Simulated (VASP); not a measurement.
# Be3CdSe4 in VASP: notebook

Be3CdSe4 is run at these levels: PBE; tasks: single point.

Everything below comes from runs of VASP 6.6.1. Logs are shortened: lines on timing, memory, paths and dates and some standing lists are left out, and cuts for length are marked.

## Step 1: The cell of the first run

It takes space group I4/mmm (No. 139, tetragonal). Conventional cell: a = 5.276 Å, b = 5.276 Å, c = 10.056 Å, α = 90.00°, β = 90.00°, γ = 90.00°. Be (site symmetry -4m2) has 6 Se at 2.51 to 2.65 Å within 3.3 Å. Be (site symmetry 4/mmm) has 6 Se at 2.26 to 2.64 Å within 3.0 Å. Within 3.5 Å of Cd (site symmetry 4/mmm) lie 6 Se at 2.64 to 2.77 Å. Within 3.3 Å of Se (site symmetry mmm) lie 4 Be at 2.51 to 2.64 Å and 2 Cd at 2.64 Å. Se (site symmetry 4mm) has 5 Be at 2.26 to 2.65 Å and 1 Cd at 2.77 Å within 3.0 Å.

## Step 2: Single point, PBE

File INCAR:

```
SYSTEM = Be3CdSe4
  ALGO = Normal
  EDIFF = 1E-6
  ENCUT = 600
  GGA = PE
  GGA_COMPAT = .FALSE.
  ISIF = 2
  ISMEAR = 0
  LASPH = .TRUE.
  LCHARG = .FALSE.
  LREAL = .FALSE.
  LWAVE = .FALSE.
  NBANDS = 31
  NELM = 120
  PREC = Accurate
  SIGMA = 0.15
```

File KPOINTS:

```
k-points
0
G
  3 3 3
  0 0 0
```

File POSCAR:

```
Be3CdSe4
1.0
   -2.6378944900      2.6378944900      5.0279064353
    2.6378944900     -2.6378944900      5.0279064353
    2.6378944900      2.6378944900     -5.0279064353
Be Cd Se
3 1 4
Direct
    0.2500000000      0.7500000000      0.5000000000
    0.5000000000      0.5000000000      0.0000000000
    0.7500000000      0.2500000000      0.5000000000
    0.0000000000      0.0000000000      0.0000000000
    0.0000000000      0.5000000000      0.5000000000
    0.2752934639      0.2752934639      0.0000000000
    0.5000000000      0.0000000000      0.5000000000
    0.7247065361      0.7247065361      0.0000000000
```

Potentials or basis: VASP PAW PBE potentials, release 64 (Be, Cd, Se).

Launch:

```sh
$ cat potpaw_PBE.64/Be/POTCAR potpaw_PBE.64/Cd/POTCAR potpaw_PBE.64/Se/POTCAR > POTCAR
$ mpirun -np 1 vasp_std > vasp.out
```

OUTCAR:

```text
SYSTEM = Be3CdSe4
   EDIFF = 1E-6
   ENCUT = 600
   GGA = PE
   ISIF = 2
   ISMEAR = 0
   LASPH = .TRUE.
   LREAL = .FALSE.
   NELM = 120
   PREC = Accurate

 ion  position               nearest neighbor table
   1  0.250  0.750  0.500-   5 2.51   7 2.51
   2  0.500  0.500  0.000-   6 2.26   8 2.26
   3  0.750  0.250  0.500-   5 2.51   7 2.51
   4  0.000  0.000  0.000-   5 2.64   7 2.64   5 2.64   7 2.64   6 2.77   8 2.77
   5  0.000  0.500  0.500-   1 2.51   3 2.51   4 2.64   4 2.64
   6  0.275  0.275  0.000-   2 2.26   4 2.77
   7  0.500  0.000  0.500-   1 2.51   3 2.51   4 2.64   4 2.64
   8  0.725  0.725  0.000-   2 2.26   4 2.77

  LATTYP: Found a body centered tetragonal cell.
 ALAT       =     5.2757889800
 C/A-ratio  =     1.9060301518

  Lattice vectors:

 A1 = (  -2.6378944900,   2.6378944900,   5.0279064353)
 A2 = (   2.6378944900,  -2.6378944900,   5.0279064353)
 A3 = (   2.6378944900,   2.6378944900,  -5.0279064353)

Analysis of symmetry for initial positions (statically):
=====================================================================
 Subroutine PRICEL returns:
 Original cell was already a primitive cell.

 Routine SETGRP: Setting up the symmetry group for a
 body centered tetragonal supercell.

 Subroutine GETGRP returns: Found 16 space group operations
 (whereof 16 operations were pure point group operations)
 out of a pool of 16 trial point group operations.

The static configuration has the point symmetry D_4h.

Analysis of symmetry for dynamics (positions and initial velocities):
=====================================================================
 Subroutine PRICEL returns:
 Original cell was already a primitive cell.

 Routine SETGRP: Setting up the symmetry group for a
 body centered tetragonal supercell.

 Subroutine GETGRP returns: Found 16 space group operations
 (whereof 16 operations were pure point group operations)
 out of a pool of 16 trial point group operations.

The dynamic configuration has the point symmetry D_4h.

 Subroutine INISYM returns: Found 16 space group operations
 (whereof 16 operations are pure point group operations),
 and found     1 'primitive' translations

----------------------------------------------------------------------------------------

                                     Primitive cell

  volume of cell :     139.9465

  direct lattice vectors                    reciprocal lattice vectors
    -2.637894490  2.637894490  5.027906435     0.000000000  0.189545110  0.099444969
     2.637894490 -2.637894490  5.027906435     0.189545110  0.000000000  0.099444969
     2.637894490  2.637894490 -5.027906435     0.189545110  0.189545110  0.000000000

  length of vectors
     6.260736203  6.260736203  6.260736203     0.214048243  0.214048243  0.268057265

  position of ions in fractional coordinates (direct lattice)
     0.250000000  0.750000000  0.500000000
     0.500000000  0.500000000  0.000000000
     0.750000000  0.250000000  0.500000000
     0.000000000  0.000000000  0.000000000
     0.000000000  0.500000000  0.500000000
     0.275293464  0.275293464  0.000000000
     0.500000000  0.000000000  0.500000000
     0.724706536  0.724706536  0.000000000

  ion indices of the primitive-cell ions
   primitive index   ion index
                 1           1
                 2           2
                 3           3
                 4           4
                 5           5
                 6           6
                 7           7
                 8           8

----------------------------------------------------------------------------------------

 KPOINTS: k-points

Automatic generation of k-mesh.
 Grid dimensions read from file:
 generate k-points for:    3    3    3

 Generating k-lattice:

  Cartesian coordinates                     Fractional coordinates (reciprocal lattice)
     0.000000000  0.063181703  0.033148323     0.333333333  0.000000000  0.000000000
     0.063181703  0.000000000  0.033148323     0.000000000  0.333333333  0.000000000
     0.063181703  0.063181703  0.000000000     0.000000000  0.000000000  0.333333333

  Length of vectors
     0.071349414  0.071349414  0.089352422

  Shift w.r.t. Gamma in fractional coordinates (k-lattice)
     0.000000000  0.000000000  0.000000000

 Subroutine IBZKPT returns following result:
 ===========================================

 Found      6 irreducible k-points:

 Following reciprocal coordinates:
            Coordinates               Weight
  0.000000  0.000000  0.000000      1.000000
  0.333333 -0.000000  0.000000      8.000000
  0.333333  0.333333 -0.000000      8.000000
 -0.333333  0.333333  0.000000      4.000000
 -0.333333  0.333333  0.333333      4.000000
 -0.333333 -0.333333  0.333333      2.000000
   k-points           NKPTS =      6   k-points in BZ     NKDIM =      6   number of bands    NBANDS=     31
   number of dos      NEDOS =    301   number of ions     NIONS =      8
   total plane-waves  NPLWV = 125000
   dimension x,y,z NGX =    50 NGY =   50 NGZ =   50
   dimension x,y,z NGXF=   100 NGYF=  100 NGZF=  100
   ions per type =               3   1   4
   NGX,Y,Z   is equivalent  to a cutoff of  13.28, 13.28, 13.28 a.u.
   NGXF,Y,Z  is equivalent  to a cutoff of  26.55, 26.55, 26.55 a.u.
 SYSTEM =  Be3CdSe4
   PREC   = accura    normal or accurate (medium, high low for compatibility)
   ISTART =      0    job   : 0-new  1-cont  2-samecut
   ICHARG =      2    charge: 1-file 2-atom 10-const
   ISPIN  =      1    spin polarized calculation?
   LNONCOLLINEAR =      F non collinear calculations
   LSORBIT =      F    spin-orbit coupling
   LASPH  =      T    aspherical Exc in radial PAW
   ENCUT  =  600.0 eV  44.10 Ry    6.64 a.u.  12.50 12.50 12.50*2*pi/ulx,y,z
   NELM   =    120;   NELMIN=  2; NELMDL= -5     # of ELM steps
   EDIFF  = 0.1E-05   stopping-criterion for ELM
   LREAL  =      F    real-space projection
   EDIFFG = 0.1E-04   stopping-criterion for IOM
   NSW    =      0    number of steps for IOM
   IBRION =     -1    ionic relax: 0-MD 1-quasi-New 2-CG
   NFREE  =      0    steps in history (QN), initial steepest desc. (CG)
   ISIF   =      2    stress and relaxation
   ISYM   =      2    0-nonsym 1-usesym 2-fastsym
   POTIM  = 0.5000    time-step for ionic-motion
   TEBEG  =    0.0;   TEEND  =   0.0 temperature during run
   PSTRESS=    0.0 pullay stress
   NELECT =      42.0000    total number of electrons
   NUPDOWN=      -1.0000    fix difference up-down
   EMIN   =  10.00;   EMAX   =-10.00  energy-range for DOS
   EFERMI =   0.00;   METHOD = LEGACY
   ISMEAR =     0;   SIGMA  =   0.15  broadening in eV -4-tet -1-fermi 0-gaus
   EFERMI_NEDOS =   21; number of points for ismear=-14 and -15
   IALGO  =     38    algorithm
   IMIX   =      4    mixing-type and parameters
     AMIX     =   0.40;   BMIX     =  1.00
     AMIX_MAG =   1.60;   BMIX_MAG =  1.00
  volume/ion in A,a.u.               =      17.49       118.05
  Fermi-wavevector in a.u.,A,eV,Ry     =   1.096067  2.071267 16.345546  1.201364
  Thomas-Fermi vector in A             =   2.232403
   LORBIT       =      0    0 simple, 1 ext, 2 COOP (PROOUT), +10 PAW based schemes
   GGA     = PE    functional components
   LHFCALC =     F    Hartree Fock is set to
   AEXX    =    0.0000 exact exchange contribution
   IVDW    =     0    specifies the selected vdW correction
   LEPSILON=     F    determine dielectric tensor
   LRPA    =     F    only Hartree local field effects (RPA)
 non-spin polarized calculation
 Gauss-broadening in eV      SIGMA  =   0.15
  energy-cutoff  :      600.00
  volume of cell :      139.95
 maximum number of plane-waves:      4701
 NGX is ok and might be reduce to    50
   NGX = 25   NGY = 25   NGZ = 25

 number of electron      41.9999998 magnetization

 Free energy of the ion-electron system (eV)
  ---------------------------------------------------
  ext. energy  EPLUGINS =         0.00000000
  ---------------------------------------------------
  free energy    TOTEN  =       -27.53194697 eV

  energy without entropy =      -27.52161268  energy(sigma->0) =      -27.52677982

 E-fermi :   4.2646     XC(G=0): -10.1087

 val. band max:        4.1914705151   @ k =  -0.3333   0.3333   0.0000
 cond. band min:       4.7421698358   @ k =  -0.3333  -0.3333   0.3333
 fundamental gap:      0.5506993206
 Fermi energy:         4.2646241400

 k-point     1 :       0.0000    0.0000    0.0000
  band No.  band energies     occupation
      1      -9.9875      2.00000
      2      -8.3867      2.00000
      3      -7.9641      2.00000
      4      -7.9554      2.00000
      5      -4.1653      2.00000
      6      -4.1653      2.00000
[... 23 lines left out ...]
     30      10.9638      0.00000
     31      11.7965      0.00000

 k-point     2 :       0.3333   -0.0000    0.0000
  band No.  band energies     occupation
      1      -9.5199      2.00000
      2      -8.5948      2.00000
      3      -8.3015      2.00000
      4      -7.9182      2.00000
      5      -4.3771      2.00000
      6      -4.1969      2.00000
[... 23 lines left out ...]
     30      10.5617      0.00000
     31      11.0778      0.00000

 k-point     3 :       0.3333    0.3333   -0.0000
  band No.  band energies     occupation
      1      -8.9876      2.00000
      2      -8.5319      2.00000
      3      -8.5019      2.00000
      4      -8.2566      2.00000
      5      -4.4806      2.00000
      6      -4.3613      2.00000
[... 23 lines left out ...]
     30       9.5770      0.00000
     31      10.5831      0.00000

 k-point     4 :      -0.3333    0.3333    0.0000
  band No.  band energies     occupation
      1      -9.2619      2.00000
      2      -8.4879      2.00000
      3      -8.3174      2.00000
      4      -8.1078      2.00000
      5      -4.4698      2.00000
      6      -4.3344      2.00000
[... 23 lines left out ...]
     30       9.5811      0.00000
     31       9.8381      0.00000

 k-point     5 :      -0.3333    0.3333    0.3333
  band No.  band energies     occupation
      1      -9.0531      2.00000
      2      -8.7344      2.00000
      3      -8.7207      2.00000
      4      -7.9915      2.00000
      5      -4.4328      2.00000
      6      -4.1827      2.00000
[... 23 lines left out ...]
     30      10.8833      0.00000
     31      10.9812      0.00000

 k-point     6 :      -0.3333   -0.3333    0.3333
  band No.  band energies     occupation
      1      -9.6099      2.00000
      2      -8.6364      2.00000
      3      -8.4025      2.00000
      4      -7.8960      2.00000
      5      -4.1674      2.00000
      6      -4.1438      2.00000
[... 23 lines left out ...]
     30      11.0966      0.00000
     31      11.3162      0.00000

------------------------ aborting loop because EDIFF is reached ----------------------------------------

  FORCE on cell =-STRESS in cart. coord.  units (eV):
  Direction    XX          YY          ZZ          XY          YZ          ZX
  --------------------------------------------------------------------------------------
  -------------------------------------------------------------------------------------
  Total        0.4718188      0.4718188      0.3519633      0.0000000     -0.0000000     -0.0000000
  in kB        5.4016169      5.4016169      4.0294518      0.0000000     -0.0000000     -0.0000000
  external PRESSURE =       4.9442285 kB  Pullay stress =       0.0000000 kB

 VOLUME and BASIS-vectors are now :
 -----------------------------------------------------------------------------
  energy-cutoff  :      600.00
  volume of cell :      139.95
      direct lattice vectors                 reciprocal lattice vectors
    -2.637894490  2.637894490  5.027906435     0.000000000  0.189545110  0.099444969
     2.637894490 -2.637894490  5.027906435     0.189545110  0.000000000  0.099444969
     2.637894490  2.637894490 -5.027906435     0.189545110  0.189545110  0.000000000

 POSITION                                       TOTAL-FORCE (eV/Angst)
 -----------------------------------------------------------------------------------
      2.63789      0.00000      2.51395        -0.000000     -0.000000      0.000000
      0.00000      0.00000      5.02791        -0.000000     -0.000000      0.000000
      0.00000      2.63789      2.51395        -0.000000     -0.000000      0.000000
      0.00000      0.00000      0.00000        -0.000000     -0.000000      0.000000
      2.63789      0.00000      0.00000        -0.000000     -0.000000      0.000000
      0.00000      0.00000      2.76830         0.000000      0.000000      0.039944
      0.00000      2.63789      0.00000        -0.000000     -0.000000      0.000000
      0.00000      0.00000      7.28751         0.000000      0.000000     -0.039944
 -----------------------------------------------------------------------------------
    total drift:                               -0.000000     -0.000000      0.000000

  FREE ENERGIE OF THE ION-ELECTRON SYSTEM (eV)
  ---------------------------------------------------
  free  energy   TOTEN  =       -27.5319469668 eV

  energy  without entropy=      -27.5216126771  energy(sigma->0) =      -27.52677982
```

It took 49 s on 1 thread of Intel Xeon Platinum 8375C at 2.90GHz (Ice Lake), shared host; peak memory 0.35 GiB.

Results:

```yaml
Free_energy: -27.5319 eV
Pressure: 0.5 GPa
Largest_force: 0.040 eV/Å
Band_gap_on_the_k_mesh: zero (band 21 reaches 4.19 eV, above the bottom of band 22 at 4.01 eV)
```

Forces in eV/Å, atoms in the order of the input:
```
Be   0.000  0.000  0.000
Be   0.000  0.000  0.000
Be   0.000  0.000  0.000
Cd   0.000  0.000  0.000
Se   0.000  0.000  0.000
Se   0.000  0.000  0.040
Se   0.000  0.000  0.000
Se   0.000  0.000 -0.040
```

Stress tensor (GPa, compression positive):
```
0.54 0.00 0.00
0.00 0.54 0.00
0.00 0.00 0.40
```

Caveat: the k points lie up to 0.56 Å⁻¹ apart.

## Step 3: Single point, PBE

This run uses another cell than the first one, of 18.92 Å³/atom, 1.082 times its volume.

File INCAR:

```
SYSTEM = Be3CdSe4
ALGO = Normal ; EDIFF = 1E-6
ENCUT = 600 ; GGA = PE
GGA_COMPAT = .False. ; ISIF = 2
ISMEAR = 0 ; LASPH = .True.
LCHARG = .False. ; LREAL = .False.
LWAVE = .False. ; NBANDS = 31
NELM = 120 ; PREC = Accurate
SIGMA = 0.15
```

File KPOINTS:

```
k-points
0
Gamma
  3 3 3
  0 0 0
```

File POSCAR:

```
Be3CdSe4
1.0
    0.0000000000      5.8356230936      3.6016171512
    3.6012898731      0.0000000000      3.6016171512
    3.6012898731      5.8356230936      0.0000000000
Be Cd Se
3 1 4
Direct
    0.7101479899      0.2898520101      0.7101479899
    0.2898520101      0.7101479899      0.2898520101
    0.5000000000      0.5000000000      0.5000000000
    0.0000000000      0.0000000000      0.0000000000
    0.2500000000      0.2500000000      0.2500000000
    0.7500000000      0.7500000000      0.7500000000
    0.0000000000      0.5000000000      0.0000000000
    0.5000000000      0.0000000000      0.5000000000
```

Potentials or basis: VASP PAW PBE potentials, release 64 (Be, Cd, Se).

Launch:

```sh
$ cat potpaw_PBE.64/Be/POTCAR potpaw_PBE.64/Cd/POTCAR potpaw_PBE.64/Se/POTCAR > POTCAR
$ mpirun -np 1 vasp_std > vasp.out
```

It took 44 s on 1 thread of Intel Xeon 6975P-C (Granite Rapids), shared host; peak memory 0.36 GiB.

Results (log left out):

```yaml
Free_energy: -23.6452 eV
Pressure: 0.3 GPa
Band_gap_on_the_k_mesh: zero (band 21 reaches 4.01 eV, above the bottom of band 22 at 2.78 eV)
```

Forces in eV/Å, atoms in the order of the input:
```
Be   0.000 -0.003  0.000
Be   0.000  0.003  0.000
Be   0.000  0.000  0.000
Cd   0.000  0.000  0.000
Se   0.000  0.000  0.000
Se   0.000  0.000  0.000
Se   0.000  0.000  0.000
Se   0.000  0.000  0.000
```

Stress tensor (GPa, compression positive):
```
0.28 0.00 0.00
0.00 0.37 0.00
0.00 0.00 0.27
```

Levels at points of the mesh, in eV from the Fermi level:
```tsv
k point	band 18	band 19	band 20	band 21	band 22	band 23	band 24	band 25
(0.00, 0.00, 0.00)	-1.51	-1.39	-1.34	-1.21	-1.20	-0.94	1.62	1.84
```

Caveat: the k points lie up to 0.45 Å⁻¹ apart.
